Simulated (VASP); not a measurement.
Runs of VASP 6.6.1 on SiO2. The structure is that of space group I-42d (No. 122), or close to it. The cells are those of the table. 

```csv
cell,gap on the mesh (eV),pressure (GPa),largest force (eV/Å)
"a = 5.087 Å, angles 119.9, 119.9, 90.2°, 6 atoms",(b),-0.1,0.05
"a = 4.977 Å, angles 114.1, 114.1, 100.6°, 6 atoms",5.33,-3.7,0.34
"a = 5.343 Å, angles 127.4, 127.4, 77.5°, 6 atoms",5.16,-2.2,0.16
"a = 5.173 Å, angles 122.9, 122.9, 85.1°, 6 atoms",5.67,(c),0.04
"a = 5.053 Å, angles 118.5, 118.5, 92.6°, 6 atoms",5.70,-0.5,0.10
"a = 5.470 Å, angles 130.2, 130.2, 73.1°, 6 atoms",4.55,(a),0.26
"a = 5.226 Å, angles 124.5, 124.5, 82.4°, 6 atoms",5.56,-0.5,0.08
"a = 5.004 Å, angles 116.0, 116.0, 97.2°, 6 atoms",5.53,-2.0,0.22
```

Alike in all rows: task single point; level PBE; potentials or basis VASP PAW PBE potentials, release 64 (Si, O); no spin polarisation; k mesh 8 × 8 × 8; cutoff (eV) 520; smearing gaussian 0.05 eV.

Estimate the missing entries.

(a) -4.5; (b) 5.73; (c) 0.0.

Caveats: the stress differs along the axes, from -7 to 3 GPa (at least some runs); the stress differs along the axes, from -11 to 2 GPa (at least some runs); the stress differs along the axes, from -20 to 3 GPa (at least some runs); the stress differs along the axes, from -5 to 2 GPa (at least some runs); the stress differs along the axes, from -4 to 3 GPa (at least some runs).

A k mesh can miss the band edges.

Timing: 8 timed runs behind this (PBE single point; inputs of 6 atoms) took 1.8 to 2.1 min of wall time each (median 1.9 min), on one MPI rank of Intel Xeon Platinum 8488C (Sapphire Rapids). Launch command: `mpirun -np 1 vasp_std > vasp.out`. The hosts were shared, so the times are rough.
